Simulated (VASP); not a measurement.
# Al2SnS4 in VASP: further runs

Al2SnS4 is run at these levels: PBEsol, r2SCAN+rVV10; tasks: single point.

Program: VASP 6.6.1. These are calculated values, not measurements. Logs are shortened: lines on timing, memory, paths and dates and some standing lists are left out, and cuts for length are marked.

## (1) The cell of the first run

The structure is tetragonal, space group I-4 (No. 82). Conventional cell: a = 6.367 Å, b = 6.367 Å, c = 7.725 Å, α = 90.00°, β = 90.00°, γ = 90.00°. Al (site symmetry -4) has 4 S at 2.26 Å within 3.0 Å. Within 3.0 Å of Al (site symmetry -4) lie 4 S at 2.27 Å. Sn (site symmetry -4) has 8 S at 2.89 to 3.24 Å and 6 Al at 3.72 to 3.86 Å within 3.9 Å. Within 3.0 Å of S (site symmetry 1) lie 2 Al at 2.26 to 2.27 Å and 1 Sn at 2.89 Å.

## (2) Single point, PBEsol

INCAR reads:

```
ALGO     = Normal         # electronic algorithm
EDIFF    = 1E-6           # SCF threshold, eV
ENCUT    = 520            # plane-wave cutoff, eV
GGA      = PS             # functional
ISIF     = 2              # what is computed and relaxed
ISMEAR   = -1             # smearing method
LASPH    = T              # aspherical terms in the spheres
LCHARG   = F              # write CHGCAR
LREAL    = F              # projectors in reciprocal space
LWAVE    = F              # write WAVECAR
NBANDS   = 31             # bands
NELM     = 100            # most SCF steps
PREC     = Accurate       # precision mode
SIGMA    = 0.03           # smearing width, eV
```

KPOINTS reads:

```
k-points
0
Gamma
  6 6 6
```

POSCAR reads:

```
Al2SnS4
1.0
   -3.1836271214      3.1836271214      3.8627092918
    3.1836271214     -3.1836271214      3.8627092918
    3.1836271214      3.1836271214     -3.8627092918
Al Sn S
2 1 4
Direct
    0.5000000000      0.5000000000      0.0000000000
    0.2500000000      0.7500000000      0.5000000000
    0.0000000000      0.0000000000      0.0000000000
    0.1447921501      0.1172379396      0.5810142320
    0.5362237076      0.5637779181      0.4189857680
    0.4362220819      0.8552078499      0.9724457895
    0.8827620604      0.4637762924      0.0275542105
```

Potentials or basis: VASP PAW PBE potentials, release 64 (Al, Sn_d, S).

On the command line:

```sh
$ cat potpaw_PBE.64/Al/POTCAR potpaw_PBE.64/Sn_d/POTCAR potpaw_PBE.64/S/POTCAR > POTCAR
$ mpirun -np 1 vasp_std > vasp.out
```

OUTCAR:

```text
EDIFF = 1E-6
   ENCUT = 520
   GGA = PS
   ISIF = 2
   ISMEAR = -1
   LASPH = T
   LREAL = F
   NELM = 100
   PREC = Accurate

 ion  position               nearest neighbor table
   1  0.500  0.500  0.000-   4 2.26   7 2.26   6 2.26   5 2.26
   2  0.250  0.750  0.500-   5 2.27   6 2.27   7 2.27   4 2.27
   3  0.000  0.000  0.000-   4 2.89   6 2.89   7 2.89   5 2.89   4 3.24   5 3.24   7 3.24   6 3.24

   4  0.145  0.117  0.581-   1 2.26   2 2.27   3 2.89   3 3.24
   5  0.536  0.564  0.419-   1 2.26   2 2.27   3 2.89   3 3.24
   6  0.436  0.855  0.972-   1 2.26   2 2.27   3 2.89   3 3.24
   7  0.883  0.464  0.028-   1 2.26   2 2.27   3 2.89   3 3.24

  LATTYP: Found a body centered tetragonal cell.
 ALAT       =     6.3672542428
 C/A-ratio  =     1.2133045563

  Lattice vectors:

 A1 = (  -3.1836271214,   3.1836271214,   3.8627092918)
 A2 = (   3.1836271214,  -3.1836271214,   3.8627092918)
 A3 = (   3.1836271214,   3.1836271214,  -3.8627092918)

Analysis of symmetry for initial positions (statically):
=====================================================================
 Subroutine PRICEL returns:
 Original cell was already a primitive cell.

 Routine SETGRP: Setting up the symmetry group for a
 body centered tetragonal supercell.

 Subroutine GETGRP returns: Found  4 space group operations
 (whereof  4 operations were pure point group operations)
 out of a pool of 16 trial point group operations.

The static configuration has the point symmetry S_4 .

Analysis of symmetry for dynamics (positions and initial velocities):
=====================================================================
 Subroutine PRICEL returns:
 Original cell was already a primitive cell.

 Routine SETGRP: Setting up the symmetry group for a
 body centered tetragonal supercell.

 Subroutine GETGRP returns: Found  4 space group operations
 (whereof  4 operations were pure point group operations)
 out of a pool of 16 trial point group operations.

The dynamic configuration has the point symmetry S_4 .

 Subroutine INISYM returns: Found  4 space group operations
 (whereof  4 operations are pure point group operations),
 and found     1 'primitive' translations

----------------------------------------------------------------------------------------

                                     Primitive cell

  volume of cell :     156.6017

  direct lattice vectors                    reciprocal lattice vectors
    -3.183627121  3.183627121  3.862709292     0.000000000  0.157053568  0.129442824
     3.183627121 -3.183627121  3.862709292     0.157053568  0.000000000  0.129442824
     3.183627121  3.183627121 -3.862709292     0.157053568  0.157053568  0.000000000

  length of vectors
     5.932241260  5.932241260  5.932241260     0.203522156  0.203522156  0.222107287

  position of ions in fractional coordinates (direct lattice)
     0.500000000  0.500000000  0.000000000
     0.250000000  0.750000000  0.500000000
     0.000000000  0.000000000  0.000000000
     0.144792150  0.117237940  0.581014232
     0.536223708  0.563777918  0.418985768
     0.436222082  0.855207850  0.972445790
     0.882762060  0.463776292  0.027554210

  ion indices of the primitive-cell ions
   primitive index   ion index
                 1           1
                 2           2
                 3           3
                 4           4
                 5           5
                 6           6
                 7           7

----------------------------------------------------------------------------------------

 KPOINTS: k-points

Automatic generation of k-mesh.
 Grid dimensions read from file:
 generate k-points for:    6    6    6

 Generating k-lattice:

  Cartesian coordinates                     Fractional coordinates (reciprocal lattice)
     0.000000000  0.026175595  0.021573804     0.166666667 -0.000000000  0.000000000
     0.026175595  0.000000000  0.021573804    -0.000000000  0.166666667  0.000000000
     0.026175595  0.026175595  0.000000000     0.000000000  0.000000000  0.166666667

  Length of vectors
     0.033920359  0.033920359  0.037017881

  Shift w.r.t. Gamma in fractional coordinates (k-lattice)
     0.000000000  0.000000000  0.000000000

 Subroutine IBZKPT returns following result:
 ===========================================

 Found     36 irreducible k-points:

 Following reciprocal coordinates:
            Coordinates               Weight
  0.000000  0.000000  0.000000      1.000000
  0.166667 -0.000000  0.000000      8.000000
  0.333333 -0.000000  0.000000      8.000000
  0.500000 -0.000000  0.000000      4.000000
  0.166667  0.166667  0.000000      8.000000
  0.333333  0.166667  0.000000      8.000000
[... 16 lines left out ...]
 -0.333333  0.333333 -0.166667      4.000000
 -0.166667  0.333333  0.166667      8.000000
 [... further k-points ...]
   k-points           NKPTS =     36   k-points in BZ     NKDIM =     36   number of bands    NBANDS=     31
   number of dos      NEDOS =    301   number of ions     NIONS =      7
   total plane-waves  NPLWV = 110592
   dimension x,y,z NGX =    48 NGY =   48 NGZ =   48
   dimension x,y,z NGXF=    96 NGYF=   96 NGZF=   96
   ions per type =               2   1   4
   NGX,Y,Z   is equivalent  to a cutoff of  13.45, 13.45, 13.45 a.u.
   NGXF,Y,Z  is equivalent  to a cutoff of  26.90, 26.90, 26.90 a.u.
 SYSTEM =  unknown system
   PREC   = accura    normal or accurate (medium, high low for compatibility)
   ISTART =      0    job   : 0-new  1-cont  2-samecut
   ICHARG =      2    charge: 1-file 2-atom 10-const
   ISPIN  =      1    spin polarized calculation?
   LNONCOLLINEAR =      F non collinear calculations
   LSORBIT =      F    spin-orbit coupling
   LASPH  =      T    aspherical Exc in radial PAW
   ENCUT  =  520.0 eV  38.22 Ry    6.18 a.u.  11.03 11.03 11.03*2*pi/ulx,y,z
   NELM   =    100;   NELMIN=  2; NELMDL= -5     # of ELM steps
   EDIFF  = 0.1E-05   stopping-criterion for ELM
   LREAL  =      F    real-space projection
   EDIFFG = 0.1E-04   stopping-criterion for IOM
   NSW    =      0    number of steps for IOM
   IBRION =     -1    ionic relax: 0-MD 1-quasi-New 2-CG
   NFREE  =      0    steps in history (QN), initial steepest desc. (CG)
   ISIF   =      2    stress and relaxation
   ISYM   =      2    0-nonsym 1-usesym 2-fastsym
   POTIM  = 0.5000    time-step for ionic-motion
   TEBEG  =    0.0;   TEEND  =   0.0 temperature during run
   PSTRESS=    0.0 pullay stress
   NELECT =      44.0000    total number of electrons
   NUPDOWN=      -1.0000    fix difference up-down
   EMIN   =  10.00;   EMAX   =-10.00  energy-range for DOS
   EFERMI =   0.00;   METHOD = LEGACY
   ISMEAR =    -1;   SIGMA  =   0.03  broadening in eV -4-tet -1-fermi 0-gaus
   EFERMI_NEDOS =   21; number of points for ismear=-14 and -15
   IALGO  =     38    algorithm
   IMIX   =      4    mixing-type and parameters
     AMIX     =   0.40;   BMIX     =  1.00
     AMIX_MAG =   1.60;   BMIX_MAG =  1.00
  volume/ion in A,a.u.               =      22.37       150.97
  Fermi-wavevector in a.u.,A,eV,Ry     =   1.072244  2.026247 15.642713  1.149707
  Thomas-Fermi vector in A             =   2.208008
   LORBIT       =      0    0 simple, 1 ext, 2 COOP (PROOUT), +10 PAW based schemes
   GGA     = PS    functional components
   LHFCALC =     F    Hartree Fock is set to
   AEXX    =    0.0000 exact exchange contribution
   IVDW    =     0    specifies the selected vdW correction
   LEPSILON=     F    determine dielectric tensor
   LRPA    =     F    only Hartree local field effects (RPA)
 non-spin polarized calculation
  energy-cutoff  :      520.00
  volume of cell :      156.60
 maximum number of plane-waves:      4242
 NGX is ok and might be reduce to    48
   NGX = 23   NGY = 23   NGZ = 23

 number of electron      44.0000007 magnetization

 Free energy of the ion-electron system (eV)
  ---------------------------------------------------
  ext. energy  EPLUGINS =         0.00000000
  ---------------------------------------------------
  free energy    TOTEN  =       -35.93037285 eV

  energy without entropy =      -35.93037285  energy(sigma->0) =      -35.93037285

 E-fermi :   4.9485     XC(G=0):  -9.3433

 val. band max:        4.3604247454   @ k =   0.5000   0.5000   0.5000
 cond. band min:       6.0382112562   @ k =  -0.3333   0.3333   0.3333
 fundamental gap:      1.6777865108
 Fermi energy:         4.9484502819

 k-point     1 :       0.0000    0.0000    0.0000
  band No.  band energies     occupation
      1     -16.6654      2.00000
      2     -16.6649      2.00000
      3     -16.6649      2.00000
      4     -16.6514      2.00000
      5     -16.6474      2.00000
      6      -9.3202      2.00000
[... 23 lines left out ...]
     30      11.0272      0.00000
     31      11.0282      0.00000

 k-point     2 :       0.1667   -0.0000    0.0000
  band No.  band energies     occupation
      1     -16.6655      2.00000
      2     -16.6646      2.00000
      3     -16.6646      2.00000
      4     -16.6512      2.00000
      5     -16.6475      2.00000
      6      -9.2253      2.00000
[... 23 lines left out ...]
     30      10.5782      0.00000
     31      10.8801      0.00000

 k-point     3 :       0.3333   -0.0000    0.0000
  band No.  band energies     occupation
      1     -16.6657      2.00000
      2     -16.6642      2.00000
      3     -16.6641      2.00000
      4     -16.6509      2.00000
      5     -16.6475      2.00000
      6      -8.9684      2.00000
[... 703 lines left out ...]
     30       9.9273      0.00000
     31      10.1131      0.00000

 k-point    24 :      -0.1667    0.3333    0.1667
  band No.  band energies     occupation
      1     -16.6659      2.00000
      2     -16.6640      2.00000
      3     -16.6638      2.00000
      4     -16.6508      2.00000
      5     -16.6475      2.00000
      6      -8.8179      2.00000
[... 23 lines left out ...]
     30       9.9934      0.00000
     31      10.2060      0.00000

 [... further k-points ...]

------------------------ aborting loop because EDIFF is reached ----------------------------------------

  FORCE on cell =-STRESS in cart. coord.  units (eV):
  Direction    XX          YY          ZZ          XY          YZ          ZX
  --------------------------------------------------------------------------------------
  -------------------------------------------------------------------------------------
  Total       -0.0566212     -0.0566212      0.0066956      0.0000001      0.0000000      0.0000000
  in kB       -0.5792868     -0.5792868      0.0685017      0.0000012      0.0000000      0.0000000
  external PRESSURE =      -0.3633573 kB  Pullay stress =       0.0000000 kB

 VOLUME and BASIS-vectors are now :
 -----------------------------------------------------------------------------
  energy-cutoff  :      520.00
  volume of cell :      156.60
      direct lattice vectors                 reciprocal lattice vectors
    -3.183627121  3.183627121  3.862709292     0.000000000  0.157053568  0.129442824
     3.183627121 -3.183627121  3.862709292     0.157053568  0.000000000  0.129442824
     3.183627121  3.183627121 -3.862709292     0.157053568  0.157053568  0.000000000

 POSITION                                       TOTAL-FORCE (eV/Angst)
 -----------------------------------------------------------------------------------
      0.00000      0.00000      3.86271        -0.000000      0.000000      0.000000
      3.18363      0.00000      1.93135        -0.000000      0.000000      0.000000
      0.00000      0.00000      0.00000        -0.000000      0.000000      0.000000
      1.76201      1.93745     -1.23214        -0.004713      0.006446     -0.003205
      1.42162      1.24617      2.63057         0.004713     -0.006446     -0.003205
      4.42980      1.76201      1.23214        -0.006446     -0.004713      0.003205
     -1.24617      1.42162      5.09485         0.006446      0.004713      0.003205
 -----------------------------------------------------------------------------------
    total drift:                                0.000001      0.000000      0.000000

  FREE ENERGIE OF THE ION-ELECTRON SYSTEM (eV)
  ---------------------------------------------------
  free  energy   TOTEN  =       -35.9303728481 eV

  energy  without entropy=      -35.9303728480  energy(sigma->0) =      -35.93037285
```

Wall time 90 s (1 thread of Intel Xeon 6975P-C (Granite Rapids), shared host); peak memory 0.41 GiB.

What came out:

| Item | Value |
| --- | --- |
| Free energy | -35.9304 eV |
| Pressure | 0.0 GPa |
| Largest force | 0.009 eV/Å |
| Band gap on the k mesh | 1.68 eV (least direct gap 1.81 eV) |

Forces in eV/Å, atoms in the order of the input:
```
Al   0.000  0.000  0.000
Al   0.000  0.000  0.000
Sn   0.000  0.000  0.000
S   -0.005  0.006 -0.003
S    0.005 -0.006 -0.003
S   -0.006 -0.005  0.003
S    0.006  0.005  0.003
```

Caveat: the PAW data sets were made with another functional, which shifts forces and pressure a little; spin-orbit coupling is left out, which moves the levels of the heavy elements. A k mesh can miss the band edges.

## (3) Single point, PBEsol

INCAR reads:

```
ALGO = Normal
EDIFF = 1E-6
ENCUT = 520
GGA = PS
ISIF = 2
ISMEAR = -1
LASPH = T
LCHARG = F
LREAL = F
LWAVE = F
NBANDS = 31
NELM = 80
PREC = Accurate
SIGMA = 0.05
```

KPOINTS reads:

```
k-points
0
Gamma
  4 4 4
```

POSCAR reads:

```
Al2SnS4
1.0
   -3.1830012838      3.1827745979      3.8713412819
    3.1831076999     -3.1850373187      3.8736138187
    3.1810635520      3.1830784832     -3.8732393109
Al Sn S
2 1 4
Direct
    0.5224591316      0.5076395612     -0.0052579707
    0.2724391242      0.7576754744      0.4947986722
    0.0226695632      0.0079586841     -0.0053184134
    0.1674072123      0.1247147077      0.5757783080
    0.5590679999      0.5722972034      0.4140923334
    0.4580547230      0.8622633925      0.9668472594
    0.9050589510      0.4709392053      0.0225499860
```

Potentials or basis: VASP PAW PBE potentials, release 64 (Al, Sn_d, S).

On the command line:

```sh
$ cat potpaw_PBE.64/Al/POTCAR potpaw_PBE.64/Sn_d/POTCAR potpaw_PBE.64/S/POTCAR > POTCAR
$ mpirun -np 1 vasp_std > vasp.out
```

It took 86 s on 1 thread of Intel Xeon 6975P-C (Granite Rapids), shared host; peak memory 0.4 GiB.

It converged, with:

```
Free energy            : -35.9262 eV
Pressure               : 0.0 GPa
Largest force          : 0.006 eV/Å
Band gap on the k mesh : 1.83 eV (least direct gap 2.02 eV)
```

Forces on the atoms (eV/Å):
```
Al   0.000  0.000  0.001
Al  -0.001  0.000 -0.001
Sn   0.000  0.000 -0.001
S    0.003  0.003  0.005
S   -0.003 -0.003  0.003
S   -0.002  0.003 -0.003
S    0.003 -0.003 -0.003
```

Levels at points of the mesh, in eV from the valence-band top:
```
           k point  band 20  band 21  band 22  band 23  band 24  band 25
(0.00, 0.00, 0.00)    -1.37    -1.33    -1.33     2.84     2.96     3.99
(0.50, 0.00, 0.00)    -1.50    -1.34    -0.16     2.12     2.70     3.59
(0.00, 0.50, 0.00)    -1.50    -1.34    -0.16     2.11     2.70     3.59
(0.50, 0.50, 0.00)    -1.56    -1.33    -1.07     2.48     2.67     3.29
(0.00, 0.00, 0.50)    -1.55    -1.33    -1.07     2.47     2.66     3.29
(0.50, 0.00, 0.50)    -1.50    -1.34    -0.16     2.11     2.70     3.58
(0.00, 0.50, 0.50)    -1.50    -1.34    -0.16     2.11     2.70     3.58
(0.50, 0.50, 0.50)    -1.20    -1.20     0.00     2.02     2.38     2.39
```

Caveat: the PAW data sets were made with another functional, which shifts forces and pressure a little; spin-orbit coupling is left out, which moves the levels of the heavy elements. A k mesh can miss the band edges.

## (4) Single point, r2SCAN+rVV10

This run uses another cell than the first one, of 22.99 Å³/atom.

POSCAR reads:

```
Al2SnS4
1.0
   -3.1800857703      3.1800857703      3.9777933569
    3.1800857703     -3.1800857703      3.9777933569
    3.1800857703      3.1800857703     -3.9777933569
Al Sn S
2 1 4
Direct
    0.5000000000      0.5000000000      0.0000000000
    0.2500000000      0.7500000000      0.5000000000
    0.0000000000      0.0000000000      0.0000000000
    0.1535987918      0.1198371414      0.5815232278
    0.5383139136      0.5720755640      0.4184767722
    0.4279244360      0.8464012082      0.9662383496
    0.8801628586      0.4616860864      0.0337616504
```

INCAR.step1 reads:

```
SYSTEM = Al2SnS4
  ALGO = Normal
  EDIFF = 1E-4
  ENCUT = 520
  GGA = PE
  ISMEAR = -1
  LASPH = .TRUE.
  LCHARG = .FALSE.
  LREAL = .FALSE.
  LWAVE = .TRUE.
  NBANDS = 31
  NELM = 100
  PREC = Accurate
  SIGMA = 0.03
```

INCAR.step2 reads:

```
SYSTEM = Al2SnS4
  ALGO = Normal
  BPARAM = 11.95
  CPARAM = 0.0093
  EDIFF = 1E-7
  ENCUT = 520
  ISIF = 2
  ISMEAR = -1
  ISTART = 1
  IVDW_NL = 2
  LASPH = .TRUE.
  LCHARG = .TRUE.
  LELF = .TRUE.
  LMIXTAU = .TRUE.
  LREAL = .FALSE.
  LUSE_VDW = .TRUE.
  LVHAR = .TRUE.
  LWAVE = .FALSE.
  METAGGA = R2SCAN
  NBANDS = 31
  NELM = 100
  PREC = Accurate
  SIGMA = 0.03
```

KPOINTS reads:

```
k-points
0
G
  6 6 6
  0 0 0
```

On the command line:

```sh
$ cat potpaw_PBE.64/Al/POTCAR potpaw_PBE.64/Sn_d/POTCAR potpaw_PBE.64/S/POTCAR > POTCAR
$ cp INCAR.step1 INCAR
$ mpirun -np 1 vasp_std > vasp.out
$ cp INCAR.step2 INCAR
$ mpirun -np 1 vasp_std > vasp.out
```

Run time: 8.3 min. Hardware: 1 thread of Intel Xeon 6975P-C (Granite Rapids), shared host; peak memory 0.85 GiB.

The run converged. Its results:

- Free energy: -75.9889 eV
- Pressure: -0.1 GPa
- Largest force: 0.025 eV/Å
- Band gap on the k mesh: 2.05 eV (least direct gap 2.09 eV)

Forces in eV/Å, atoms in the order of the input:
```
Al   0.000  0.000  0.000
Al   0.000  0.000  0.000
Sn   0.000  0.000  0.000
S    0.003  0.024  0.006
S   -0.003 -0.024  0.006
S   -0.024  0.003 -0.006
S    0.024 -0.003 -0.006
```

Stress tensor (GPa, compression positive):
```
-0.16  0.00  0.00
 0.00 -0.16  0.00
 0.00  0.00 -0.08
```

Levels at points of the mesh, in eV from the valence-band top:
| k point | band 20 | band 21 | band 22 | band 23 | band 24 | band 25 |
| --- | --- | --- | --- | --- | --- | --- |
| (0.00, 0.00, 0.00) | -1.43 | -1.43 | -1.40 | 3.01 | 3.52 | 4.65 |
| (0.50, 0.00, 0.00) | -1.59 | -1.33 | -0.10 | 2.50 | 3.11 | 4.16 |
| (0.50, 0.50, 0.00) | -1.58 | -1.39 | -1.09 | 2.87 | 2.91 | 3.86 |
| (0.50, 0.50, 0.50) | -1.33 | -1.33 | 0.00 | 2.37 | 2.81 | 2.81 |

Caveat: the PAW data sets were made with another functional, which shifts forces and pressure a little; spin-orbit coupling is left out, which moves the levels of the heavy elements.

## (5) Summary

```tsv
level	cell	k mesh	smearing	gap on the mesh (eV)	pressure (GPa)	largest force (eV/Å)
PBEsol	a = 5.932 Å, angles 115.1, 115.1, 98.7°, 7 atoms, atomic positions A	6 × 6 × 6	fermi-dirac 0.03 eV	1.68	0.0	0.01
PBEsol	a = 5.937, b = 5.940 Å, angles 115.2, 115.2, 98.6°, 7 atoms, atomic positions A	4 × 4 × 4	fermi-dirac 0.05 eV	1.83	0.0	0.01
r2SCAN+rVV10	a = 6.004 Å, angles 116.0, 116.0, 97.0°, 7 atoms, atomic positions B	6 × 6 × 6	fermi-dirac 0.03 eV	2.05	-0.1	0.03
```

Alike in all rows: task single point; potentials or basis VASP PAW PBE potentials, release 64 (Al, Sn_d, S); no spin polarisation; cutoff (eV) 520.

Caveats: the PAW data sets were made with another functional, which shifts forces and pressure a little; spin-orbit coupling is left out, which moves the levels of the heavy elements.

Absolute energies hang on the potentials; compare differences alone.
